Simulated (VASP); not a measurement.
# Mn3Si (Fm-3m) in VASP: notebook

The runs below take Mn3Si through single point, with LDA, LDA+U.

Program: VASP 6.6.1. These are calculated values, not measurements. Logs are shortened: lines on timing, memory, paths and dates and some standing lists are left out, and cuts for length are marked.

### 1 The cell of the first run

Symmetry: Fm-3m, No. 225, cubic system. Conventional cell: a = 5.722 Å, b = 5.722 Å, c = 5.722 Å, α = 90.00°, β = 90.00°, γ = 90.00°. Mn (site symmetry m-3m) has 8 Mn at 2.48 Å and 6 Si at 2.86 Å within 3.3 Å. Within 3.3 Å of Mn (site symmetry -43m) lie 10 Mn at 2.48 to 2.86 Å and 4 Si at 2.48 Å. Si (site symmetry m-3m) has 14 Mn at 2.48 to 2.86 Å within 3.3 Å.

### 2 Single point, LDA

POSCAR reads:

```
Mn3Si
1.0
    0.0000000000      2.8610000000      2.8610000000
    2.8610000000      0.0000000000      2.8610000000
    2.8610000000      2.8610000000      0.0000000000
Mn Si
3 1
Direct
    0.5000000000      0.5000000000      0.5000000000
    0.2500000000      0.2500000000      0.2500000000
    0.7500000000      0.7500000000      0.7500000000
    0.0000000000      0.0000000000      0.0000000000
```

INCAR.step1 reads:

```
SYSTEM = Mn3Si
ALGO = Normal
EDIFF = 1E-6
ENCUT = 520
ISIF = 2
ISMEAR = -1
LASPH = .True.
LCHARG = .True.
LMAXMIX = 4
LREAL = .False.
LWAVE = .False.
NBANDS = 30
NELM = 100
PREC = Accurate
SIGMA = 0.05
```

KPOINTS.step1 reads:

```
k-points
0
Gamma
  10 10 10
  0 0 0
```

INCAR.step2 reads:

```
SYSTEM = Mn3Si
ALGO = Normal
EDIFF = 1E-6
ENCUT = 520
ICHARG = 11
ISIF = 2
ISMEAR = -5
LASPH = .True.
LCHARG = .False.
LMAXMIX = 4
LORBIT = 11
LREAL = .False.
LWAVE = .False.
NBANDS = 30
NEDOS = 2001
NELM = 100
PREC = Accurate
SIGMA = 0.05
```

KPOINTS.step2 reads:

```
k-points
0
Gamma
  15 15 15
  0 0 0
```

Potentials or basis: VASP PAW LDA potentials, release 64 (Mn_pv, Si).

Started as:

```sh
$ cat potpaw_LDA.64/Mn_pv/POTCAR potpaw_LDA.64/Si/POTCAR > POTCAR
$ cp INCAR.step1 INCAR
$ cp KPOINTS.step1 KPOINTS
$ mpirun -np 1 vasp_std > vasp.out
$ cp INCAR.step2 INCAR
$ cp KPOINTS.step2 KPOINTS
$ mpirun -np 1 vasp_std > vasp.out
```

OUTCAR:

```text
SYSTEM = Mn3Si
   EDIFF = 1E-6
   ENCUT = 520
   ICHARG = 11
   ISIF = 2
   ISMEAR = -5
   LASPH = .True.
   LORBIT = 11
   LREAL = .False.
   NELM = 100
   PREC = Accurate

 ion  position               nearest neighbor table
   1  0.500  0.500  0.500-   2 2.48   2 2.48   2 2.48   3 2.48   3 2.48   3 2.48   3 2.48   2 2.48
                             4 2.86   4 2.86   4 2.86   4 2.86   4 2.86   4 2.86
   2  0.250  0.250  0.250-   4 2.48   4 2.48   4 2.48   1 2.48   1 2.48   1 2.48   4 2.48   1 2.48
                             3 2.86   3 2.86   3 2.86   3 2.86   3 2.86   3 2.86
   3  0.750  0.750  0.750-   1 2.48   1 2.48   1 2.48   4 2.48   4 2.48   4 2.48   4 2.48   1 2.48
                             2 2.86   2 2.86   2 2.86   2 2.86   2 2.86   2 2.86
   4  0.000  0.000  0.000-   3 2.48   3 2.48   3 2.48   2 2.48   2 2.48   2 2.48   3 2.48   2 2.48
                             1 2.86   1 2.86   1 2.86   1 2.86   1 2.86   1 2.86

  LATTYP: Found a face centered cubic cell.
 ALAT       =     5.7220000000

  Lattice vectors:

 A1 = (   0.0000000000,   2.8610000000,   2.8610000000)
 A2 = (   2.8610000000,   0.0000000000,   2.8610000000)
 A3 = (   2.8610000000,   2.8610000000,   0.0000000000)

Analysis of symmetry for initial positions (statically):
=====================================================================
 Subroutine PRICEL returns:
 Original cell was already a primitive cell.

 Routine SETGRP: Setting up the symmetry group for a
 face centered cubic supercell.

 Subroutine GETGRP returns: Found 48 space group operations
 (whereof 48 operations were pure point group operations)
 out of a pool of 48 trial point group operations.

The static configuration has the point symmetry O_h .

Analysis of symmetry for dynamics (positions and initial velocities):
=====================================================================
 Subroutine PRICEL returns:
 Original cell was already a primitive cell.

 Routine SETGRP: Setting up the symmetry group for a
 face centered cubic supercell.

 Subroutine GETGRP returns: Found 48 space group operations
 (whereof 48 operations were pure point group operations)
 out of a pool of 48 trial point group operations.

The dynamic configuration has the point symmetry O_h .

 Subroutine INISYM returns: Found 48 space group operations
 (whereof 48 operations are pure point group operations),
 and found     1 'primitive' translations

----------------------------------------------------------------------------------------

                                     Primitive cell

  volume of cell :      46.8364

  direct lattice vectors                    reciprocal lattice vectors
     0.000000000  2.861000000  2.861000000    -0.174764069  0.174764069  0.174764069
     2.861000000  0.000000000  2.861000000     0.174764069 -0.174764069  0.174764069
     2.861000000  2.861000000  0.000000000     0.174764069  0.174764069 -0.174764069

  length of vectors
     4.046065002  4.046065002  4.046065002     0.302700246  0.302700246  0.302700246

  position of ions in fractional coordinates (direct lattice)
     0.500000000  0.500000000  0.500000000
     0.250000000  0.250000000  0.250000000
     0.750000000  0.750000000  0.750000000
     0.000000000  0.000000000  0.000000000

  ion indices of the primitive-cell ions
   primitive index   ion index
                 1           1
                 2           2
                 3           3
                 4           4

----------------------------------------------------------------------------------------

 KPOINTS: k-points

Automatic generation of k-mesh.
 Grid dimensions read from file:
 generate k-points for:   15   15   15

 Generating k-lattice:

  Cartesian coordinates                     Fractional coordinates (reciprocal lattice)
    -0.011650938  0.011650938  0.011650938     0.066666667  0.000000000  0.000000000
     0.011650938 -0.011650938  0.011650938     0.000000000  0.066666667  0.000000000
     0.011650938  0.011650938 -0.011650938     0.000000000  0.000000000  0.066666667

  Length of vectors
     0.020180016  0.020180016  0.020180016

  Shift w.r.t. Gamma in fractional coordinates (k-lattice)
     0.000000000  0.000000000  0.000000000

 TETIRR: Found    484 inequivalent tetrahedra from    20250

 Subroutine IBZKPT returns following result:
 ===========================================

 Found    120 irreducible k-points:

 Following reciprocal coordinates:
            Coordinates               Weight
  0.000000  0.000000  0.000000      1.000000
  0.066667  0.000000  0.000000      8.000000
  0.133333  0.000000  0.000000      8.000000
  0.200000  0.000000  0.000000      8.000000
  0.266667  0.000000  0.000000      8.000000
  0.333333  0.000000  0.000000      8.000000
[... 16 lines left out ...]
  0.133333  0.133333  0.000000      6.000000
  0.200000  0.133333  0.000000     24.000000
 [... further k-points ...]
   k-points           NKPTS =    120   k-points in BZ     NKDIM =    120   number of bands    NBANDS=     30
   number of dos      NEDOS =   2001   number of ions     NIONS =      4
   total plane-waves  NPLWV =  27000
   dimension x,y,z NGX =    30 NGY =   30 NGZ =   30
   dimension x,y,z NGXF=    60 NGYF=   60 NGZF=   60
   ions per type =               3   1
   NGX,Y,Z   is equivalent  to a cutoff of  12.33, 12.33, 12.33 a.u.
   NGXF,Y,Z  is equivalent  to a cutoff of  24.65, 24.65, 24.65 a.u.
 SYSTEM =  Mn3Si
   PREC   = accura    normal or accurate (medium, high low for compatibility)
   ISTART =      0    job   : 0-new  1-cont  2-samecut
   ICHARG =     11    charge: 1-file 2-atom 10-const
   ISPIN  =      1    spin polarized calculation?
   LNONCOLLINEAR =      F non collinear calculations
   LSORBIT =      F    spin-orbit coupling
   LASPH  =      T    aspherical Exc in radial PAW
   ENCUT  =  520.0 eV  38.22 Ry    6.18 a.u.   7.52  7.52  7.52*2*pi/ulx,y,z
   NELM   =    100;   NELMIN=  2; NELMDL=  0     # of ELM steps
   EDIFF  = 0.1E-05   stopping-criterion for ELM
   LREAL  =      F    real-space projection
   EDIFFG = 0.1E-04   stopping-criterion for IOM
   NSW    =      0    number of steps for IOM
   IBRION =     -1    ionic relax: 0-MD 1-quasi-New 2-CG
   NFREE  =      0    steps in history (QN), initial steepest desc. (CG)
   ISIF   =      2    stress and relaxation
   ISYM   =      2    0-nonsym 1-usesym 2-fastsym
   POTIM  = 0.5000    time-step for ionic-motion
   TEBEG  =    0.0;   TEEND  =   0.0 temperature during run
   PSTRESS=    0.0 pullay stress
   NELECT =      43.0000    total number of electrons
   NUPDOWN=      -1.0000    fix difference up-down
   EMIN   =  10.00;   EMAX   =-10.00  energy-range for DOS
   EFERMI =   0.00;   METHOD = LEGACY
   ISMEAR =    -5;   SIGMA  =   0.05  broadening in eV -4-tet -1-fermi 0-gaus
   EFERMI_NEDOS =   21; number of points for ismear=-14 and -15
   IALGO  =     38    algorithm
   IMIX   =      4    mixing-type and parameters
     AMIX     =   0.40;   BMIX     =  1.00
     AMIX_MAG =   1.60;   BMIX_MAG =  1.00
  volume/ion in A,a.u.               =      11.71        79.02
  Fermi-wavevector in a.u.,A,eV,Ry     =   1.591121  3.006782 34.445395  2.531665
  Thomas-Fermi vector in A             =   2.689710
   LORBIT       =     11    0 simple, 1 ext, 2 COOP (PROOUT), +10 PAW based schemes
   GGA     = CA    functional components
   LHFCALC =     F    Hartree Fock is set to
   AEXX    =    0.0000 exact exchange contribution
   IVDW    =     0    specifies the selected vdW correction
   LEPSILON=     F    determine dielectric tensor
   LRPA    =     F    only Hartree local field effects (RPA)
 non-spin polarized calculation
 Fermi weights with tetrahedron method with Bloechl corrections
  energy-cutoff  :      520.00
  volume of cell :       46.84
 maximum number of plane-waves:      1295
 NGX is ok and might be reduce to    30

 number of electron      43.0000044 magnetization

 Free energy of the ion-electron system (eV)
  ---------------------------------------------------
  ext. energy  EPLUGINS =         0.00000000
  ---------------------------------------------------
  free energy    TOTEN  =       -36.94010395 eV

  energy without entropy =      -36.94010395  energy(sigma->0) =      -36.94010395

 E-fermi :  10.1396     XC(G=0): -13.4091

 val. band max:       10.1464115267   @ k =   0.1333   0.0000   0.0000
 cond. band min:      10.1291386233   @ k =  -0.4000   0.3333   0.0667
 fundamental gap:     -0.0172729034
 Fermi energy:        10.1396180087

 k-point     1 :       0.0000    0.0000    0.0000
  band No.  band energies     occupation
      1     -37.8054      2.00000
      2     -37.8054      2.00000
      3     -37.8054      2.00000
      4     -37.3001      2.00000
      5     -37.3001      2.00000
      6     -37.3001      2.00000
[... 22 lines left out ...]
     29      14.6307      0.00000
     30      16.2593      0.00000

 k-point     2 :       0.0667    0.0000    0.0000
  band No.  band energies     occupation
      1     -37.8063      2.00000
      2     -37.8063      2.00000
      3     -37.8058      2.00000
      4     -37.2986      2.00000
      5     -37.2986      2.00000
      6     -37.2967      2.00000
[... 22 lines left out ...]
     29      14.7315      0.00000
     30      16.0250      0.00000

 k-point     3 :       0.1333    0.0000    0.0000
  band No.  band energies     occupation
      1     -37.8089      2.00000
      2     -37.8089      2.00000
      3     -37.8068      2.00000
      4     -37.2942      2.00000
      5     -37.2942      2.00000
      6     -37.2870      2.00000
[... 682 lines left out ...]
     29      15.1013      0.00000
     30      16.1355      0.00000

 k-point    24 :       0.2000    0.1333    0.0000
  band No.  band energies     occupation
      1     -37.8175      2.00000
      2     -37.8170      2.00000
      3     -37.7993      2.00000
      4     -37.2862      2.00000
      5     -37.2862      2.00000
      6     -37.2731      2.00000
[... 22 lines left out ...]
     29      15.2185      0.00000
     30      16.1540      0.00000

 [... further k-points ...]
[... 5 lines left out ...]
  --------------------------------------------------------------------------------------
  -------------------------------------------------------------------------------------
  Total       -9.1387826     -9.1387826     -9.1387826      0.0000000     -0.0000000     -0.0000000
  in kB     -312.6189942   -312.6189942   -312.6189942      0.0000000     -0.0000000     -0.0000000
  external PRESSURE =    -312.6189942 kB  Pullay stress =       0.0000000 kB

 VOLUME and BASIS-vectors are now :
 -----------------------------------------------------------------------------
  energy-cutoff  :      520.00
  volume of cell :       46.84
      direct lattice vectors                 reciprocal lattice vectors
     0.000000000  2.861000000  2.861000000    -0.174764069  0.174764069  0.174764069
     2.861000000  0.000000000  2.861000000     0.174764069 -0.174764069  0.174764069
     2.861000000  2.861000000  0.000000000     0.174764069  0.174764069 -0.174764069

 POSITION                                       TOTAL-FORCE (eV/Angst)
 -----------------------------------------------------------------------------------
      2.86100      2.86100      2.86100         0.000000      0.000000      0.000000
      1.43050      1.43050      1.43050        -0.000000     -0.000000     -0.000000
      4.29150      4.29150      4.29150         0.000000      0.000000      0.000000
      0.00000      0.00000      0.00000         0.000000      0.000000      0.000000
 -----------------------------------------------------------------------------------
    total drift:                                0.000000     -0.000000      0.000000

  FREE ENERGIE OF THE ION-ELECTRON SYSTEM (eV)
  ---------------------------------------------------
  free  energy   TOTEN  =       -36.9401039547 eV

  energy  without entropy=      -36.9401039547  energy(sigma->0) =      -36.94010395

 total charge

# of ion       s       p       d       tot
------------------------------------------
    1        0.375   6.348   5.043  11.766
    2        0.335   6.339   5.275  11.949
    3        0.335   6.339   5.275  11.949
    4        0.720   0.874   0.000   1.594
--------------------------------------------------
tot          1.765  19.900  15.594  37.259
```

It took 79 s on 1 thread of Intel Xeon Platinum 8559C (Emerald Rapids), shared host; peak memory 0.23 GiB.

What came out:

```
Valence electrons inside the program's atomic spheres : Mn 11.77, 11.95 (each value once); Si 1.59
```

Levels at points of the mesh, in eV from the Fermi level:
```tsv
k point	band 17	band 18	band 19	band 20	band 21	band 22	band 23	band 24	band 25	band 26
(0.00, 0.00, 0.00)	-2.07	-2.07	0.32	0.32	0.32	0.42	0.42	0.92	0.92	3.48
```

Caveat: the run has no spin polarisation; tetrahedron occupations give inexact forces and stress in metals. Spin polarisation is off, so any magnetic state and its effect on volume and gap are missing.

### 3 Single point, LDA+U, collinear spin, ferrimagnetic start

INCAR reads:

```
ALGO     = Normal         # electronic algorithm
EDIFF    = 1E-6           # SCF threshold, eV
ENCUT    = 520            # plane-wave cutoff, eV
ISIF     = 2              # what is computed and relaxed
ISMEAR   = -1             # smearing method
ISPIN    = 2              # spin polarisation
LASPH    = T              # aspherical terms in the spheres
LCHARG   = T              # write CHGCAR
LDAU     = T              # DFT+U
LDAUJ    = 0 0          
LDAUL    = 2 -1           # shell
LDAUPRINT= 1            
LDAUTYPE = 2            
LDAUU    = 8 0            # U, eV
LELF     = T              # ELF
LMAXMIX  = 4              # l up to which the mixer works
LORBIT   = 11             # projections on sites
LREAL    = F              # projectors in reciprocal space
LVHAR    = T            
LWAVE    = F              # write WAVECAR
MAGMOM   = 1.451 -0.41 -0.411 0 # initial moments
NBANDS   = 34             # bands
NELM     = 150            # most SCF steps
NUPDOWN  = 0.63           # fixed moment
PREC     = Accurate       # precision mode
SIGMA    = 0.05           # smearing width, eV
```

KPOINTS reads:

```
k-points
0
Gamma
  10 10 10
```

POSCAR is that of step 2.

Potentials or basis: VASP PAW LDA potentials, release 64 (Mn_pv, Si).

Started as:

```sh
$ cat potpaw_LDA.64/Mn_pv/POTCAR potpaw_LDA.64/Si/POTCAR > POTCAR
$ mpirun -np 1 vasp_std > vasp.out
```

Wall time 4.8 min (1 thread of Intel Xeon Platinum 8488C (Sapphire Rapids), shared host); peak memory 0.23 GiB.

Results (log left out):

```
Free energy                                           : -16.8752 eV
Pressure                                              : 21.1 GPa
Net moment                                            : 0.63 μB per cell
Site moments                                          : Mn +4.29, -1.84 (each value once); Si +0.14 μB
Valence electrons inside the program's atomic spheres : Mn 11.76, 12.01 (each value once); Si 1.71
```

Eigenvalues of the final occupation matrices:
| site | spin | trace | eigenvalues |
| --- | --- | --- | --- |
| site 1 d | 1 | 4.66 | 0.92 0.92 0.92 0.96 0.96 |
| site 1 d | 2 | 0.41 | 0.05 0.05 0.10 0.10 0.10 |
| site 2 d | 1 | 1.80 | 0.09 0.09 0.09 0.77 0.77 |
| site 2 d | 2 | 3.57 | 0.49 0.49 0.86 0.86 0.86 |
| site 3 d | 1 | 1.80 | 0.09 0.09 0.09 0.77 0.77 |
| site 3 d | 2 | 3.57 | 0.49 0.49 0.86 0.86 0.86 |

Caveat: the cell stands under pressure; the total moment is fixed, so each spin has its own Fermi level; the U is typed as a test and isn't derived for this compound.
